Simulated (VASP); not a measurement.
# AlCo (WC type) (P-6m2) in VASP: single point with PBE

Aim: the single point of AlCo (WC type) with PBE.

Program: VASP 6.6.1. These are calculated values, not measurements. Logs are shortened: lines on timing, memory, paths and dates and some standing lists are left out, and cuts for length are marked.

### Step 1. The cell of the first run

It takes space group P-6m2 (No. 187, hexagonal). The conventional cell has a = 2.599 Å, b = 2.599 Å, c = 3.678 Å, α = 90.00°, β = 90.00°, γ = 120.00°. Within 3.1 Å of Co (site symmetry -6m2) lie 6 Al at 2.37 Å and 6 Co at 2.60 Å. Within 3.1 Å of Al (site symmetry -6m2) lie 6 Co at 2.37 Å and 6 Al at 2.60 Å.

### Step 2. Single point, PBE (10.76 Å³/atom)

POSCAR

```
AlCo
1.0
    2.5988864495      0.0000000000      0.0000000000
   -1.2994432248      2.2507016868      0.0000000000
    0.0000000000      0.0000000000      3.6775305310
Co Al
1 1
Direct
    0.0000000000      0.0000000000      0.0000000000
    0.3333333333      0.6666666667      0.5000000000
```

INCAR.step1

```
SYSTEM = AlCo
ALGO     = Normal         ! electronic algorithm
EDIFF    = 1E-6           ! SCF threshold, eV
ENCUT    = 520            ! plane-wave cutoff, eV
GGA      = PE             ! functional
ISIF     = 2              ! what is computed and relaxed
ISMEAR   = -1             ! smearing method
LASPH    = .TRUE.         ! aspherical terms in the spheres
LCHARG   = .TRUE.         ! write CHGCAR
LMAXMIX  = 4              ! l up to which the mixer works
LREAL    = .FALSE.        ! projectors in reciprocal space
LWAVE    = .FALSE.        ! write WAVECAR
NBANDS   = 13             ! bands
NELM     = 60             ! most SCF steps
PREC     = Accurate       ! precision mode
SIGMA    = 0.1            ! smearing width, eV
```

KPOINTS.step1

```
k-points
0
G
  15 15 14
  0 0 0
```

INCAR.step2

```
SYSTEM = AlCo
ALGO     = Normal         ! electronic algorithm
EDIFF    = 1E-6           ! SCF threshold, eV
ENCUT    = 520            ! plane-wave cutoff, eV
GGA      = PE             ! functional
ICHARG   = 11             ! starting density
ISIF     = 2              ! what is computed and relaxed
ISMEAR   = -5             ! smearing method
LASPH    = .TRUE.         ! aspherical terms in the spheres
LCHARG   = .FALSE.        ! write CHGCAR
LMAXMIX  = 4              ! l up to which the mixer works
LORBIT   = 11             ! projections on sites
LREAL    = .FALSE.        ! projectors in reciprocal space
LWAVE    = .FALSE.        ! write WAVECAR
NBANDS   = 13             ! bands
NEDOS    = 2001           ! points of the DOS
NELM     = 60             ! most SCF steps
PREC     = Accurate       ! precision mode
SIGMA    = 0.1            ! smearing width, eV
```

KPOINTS.step2

```
k-points
0
G
  23 23 21
  0 0 0
```

Potentials or basis: VASP PAW PBE potentials, release 64 (Co, Al).

Run with:

```
cat potpaw_PBE.64/Co/POTCAR potpaw_PBE.64/Al/POTCAR > POTCAR
cp INCAR.step1 INCAR
cp KPOINTS.step1 KPOINTS
mpirun -np 1 vasp_std > vasp.out
cp INCAR.step2 INCAR
cp KPOINTS.step2 KPOINTS
mpirun -np 1 vasp_std > vasp.out
```

OUTCAR:

```text
SYSTEM = AlCo
   EDIFF = 1E-6
   ENCUT = 520
   GGA = PE
   ICHARG = 11
   ISIF = 2
   ISMEAR = -5
   LASPH = .TRUE.
   LORBIT = 11
   LREAL = .FALSE.
   NELM = 60
   PREC = Accurate

 ion  position               nearest neighbor table
   1  0.000  0.000  0.000-   2 2.37   2 2.37   2 2.37   2 2.37   2 2.37   2 2.37
   2  0.333  0.667  0.500-   1 2.37   1 2.37   1 2.37   1 2.37   1 2.37   1 2.37

  LATTYP: Found a hexagonal cell.
 ALAT       =     2.5988864495
 C/A-ratio  =     1.4150408656

  Lattice vectors:

 A1 = (   2.5988864495,   0.0000000000,   0.0000000000)
 A2 = (  -1.2994432248,   2.2507016868,   0.0000000000)
 A3 = (   0.0000000000,   0.0000000000,   3.6775305310)

Analysis of symmetry for initial positions (statically):
=====================================================================
 Subroutine PRICEL returns:
 Original cell was already a primitive cell.

 Routine SETGRP: Setting up the symmetry group for a
 hexagonal supercell.

 Subroutine GETGRP returns: Found 12 space group operations
 (whereof 12 operations were pure point group operations)
 out of a pool of 24 trial point group operations.

The static configuration has the point symmetry D_3h.

Analysis of symmetry for dynamics (positions and initial velocities):
=====================================================================
 Subroutine PRICEL returns:
 Original cell was already a primitive cell.

 Routine SETGRP: Setting up the symmetry group for a
 hexagonal supercell.

 Subroutine GETGRP returns: Found 12 space group operations
 (whereof 12 operations were pure point group operations)
 out of a pool of 24 trial point group operations.

The dynamic configuration has the point symmetry D_3h.

 Subroutine INISYM returns: Found 12 space group operations
 (whereof 12 operations are pure point group operations),
 and found     1 'primitive' translations

----------------------------------------------------------------------------------------

                                     Primitive cell

  volume of cell :      21.5110

  direct lattice vectors                    reciprocal lattice vectors
     2.598886450  0.000000000  0.000000000     0.384780182  0.222152941  0.000000000
    -1.299443225  2.250701687  0.000000000     0.000000000  0.444305883  0.000000000
     0.000000000  0.000000000  3.677530531     0.000000000  0.000000000  0.271921604

  length of vectors
     2.598886450  2.598886450  3.677530531     0.444305883  0.444305883  0.271921604

  position of ions in fractional coordinates (direct lattice)
     0.000000000  0.000000000  0.000000000
[... 99 lines left out ...]
     AMIX     =   0.40;   BMIX     =  1.00
     AMIX_MAG =   1.60;   BMIX_MAG =  1.00
  volume/ion in A,a.u.               =      10.76        72.58
  Fermi-wavevector in a.u.,A,eV,Ry     =   1.347663  2.546714 24.710852  1.816196
  Thomas-Fermi vector in A             =   2.475395
   LORBIT       =     11    0 simple, 1 ext, 2 COOP (PROOUT), +10 PAW based schemes
   GGA     = PE    functional components
   LHFCALC =     F    Hartree Fock is set to
   AEXX    =    0.0000 exact exchange contribution
   IVDW    =     0    specifies the selected vdW correction
   LEPSILON=     F    determine dielectric tensor
   LRPA    =     F    only Hartree local field effects (RPA)
 non-spin polarized calculation
 Fermi weights with tetrahedron method with Bloechl corrections
  energy-cutoff  :      520.00
  volume of cell :       21.51
 maximum number of plane-waves:       596
 NGX is ok and might be reduce to    20

 number of electron      11.9999997 magnetization

 Free energy of the ion-electron system (eV)
  ---------------------------------------------------
  ext. energy  EPLUGINS =         0.00000000
  ---------------------------------------------------
  free energy    TOTEN  =       -11.21476914 eV

  energy without entropy =      -11.21476914  energy(sigma->0) =      -11.21476914

 E-fermi :  11.4476     XC(G=0): -12.6260

 val. band max:       11.4476264494   @ k =   0.2174   0.1739   0.4286
 cond. band min:      11.4457656939   @ k =   0.3478   0.0870   0.1905
 fundamental gap:     -0.0018607555
 Fermi energy:        11.4476191440

 k-point     1 :       0.0000    0.0000    0.0000
  band No.  band energies     occupation
      1      -0.1730      2.00000
      2       7.6163      2.00000
      3       9.8517      2.00000
      4       9.8517      2.00000
      5      10.0050      2.00000
      6      10.8186      2.00000
      7      10.8186      2.00000
      8      15.5795      0.00000
      9      25.6813      0.00000
     10      25.6813      0.00000
     11      28.4993      0.00000
     12      28.4993      0.00000
     13      29.1995      0.00000
[... 354 lines left out ...]
  band No.  band energies     occupation
      1       0.4968      2.00000
      2       8.0041      2.00000
      3       9.1767      2.00000
      4       9.5514      2.00000
      5      10.1762      2.00000
      6      10.7130      2.00000
      7      12.1596      0.00000
      8      15.7644      0.00000
      9      21.3048      0.00000
     10      22.8119      0.00000
     11      28.1670      0.00000
     12      29.5196      0.00000
     13      29.8277      0.00000

 [... further k-points ...]

------------------------ aborting loop because EDIFF is reached ----------------------------------------

  FORCE on cell =-STRESS in cart. coord.  units (eV):
  Direction    XX          YY          ZZ          XY          YZ          ZX
  --------------------------------------------------------------------------------------
  -------------------------------------------------------------------------------------
  Total        3.4593343      3.4593343      3.4000689     -0.0000000      0.0000000      0.0000000
  in kB      257.6567880    257.6567880    253.2426017     -0.0000000      0.0000000      0.0000000
  external PRESSURE =     256.1853926 kB  Pullay stress =       0.0000000 kB

 VOLUME and BASIS-vectors are now :
 -----------------------------------------------------------------------------
  energy-cutoff  :      520.00
  volume of cell :       21.51
      direct lattice vectors                 reciprocal lattice vectors
     2.598886450  0.000000000  0.000000000     0.384780182  0.222152941  0.000000000
    -1.299443225  2.250701687  0.000000000     0.000000000  0.444305883  0.000000000
     0.000000000  0.000000000  3.677530531     0.000000000  0.000000000  0.271921604

 POSITION                                       TOTAL-FORCE (eV/Angst)
 -----------------------------------------------------------------------------------
      0.00000      0.00000      0.00000        -0.000000      0.000000      0.000000
     -0.00000      1.50047      1.83877         0.000000     -0.000000      0.000000
 -----------------------------------------------------------------------------------
    total drift:                               -0.000005      0.000003      0.000000

  FREE ENERGIE OF THE ION-ELECTRON SYSTEM (eV)
  ---------------------------------------------------
  free  energy   TOTEN  =       -11.2147691398 eV

  energy  without entropy=      -11.2147691398  energy(sigma->0) =      -11.21476914

 total charge

# of ion       s       p       d       tot
------------------------------------------
    1        0.482   0.586   7.500   8.569
    2        0.434   0.485   0.000   0.919
--------------------------------------------------
tot          0.917   1.071   7.500   9.488
```

It took 2.9 min on 1 thread of Intel Xeon 6455B, shared host; peak memory 0.31 GiB.

Results:

| Quantity | Value |
| --- | --- |
| Valence electrons inside the program's atomic spheres | Co 8.57; Al 0.92 |

Levels at points of the mesh, in eV from the Fermi level:
```csv
k point,band 4,band 5,band 6,band 7,band 8,band 9
"(0.00, 0.00, 0.00)",-1.60,-1.44,-0.63,-0.63,4.13,14.23
```

Caveat: the run has no spin polarisation; tetrahedron occupations give inexact forces and stress in metals. Spin polarisation is off, so any magnetic state and its effect on volume and gap are missing.
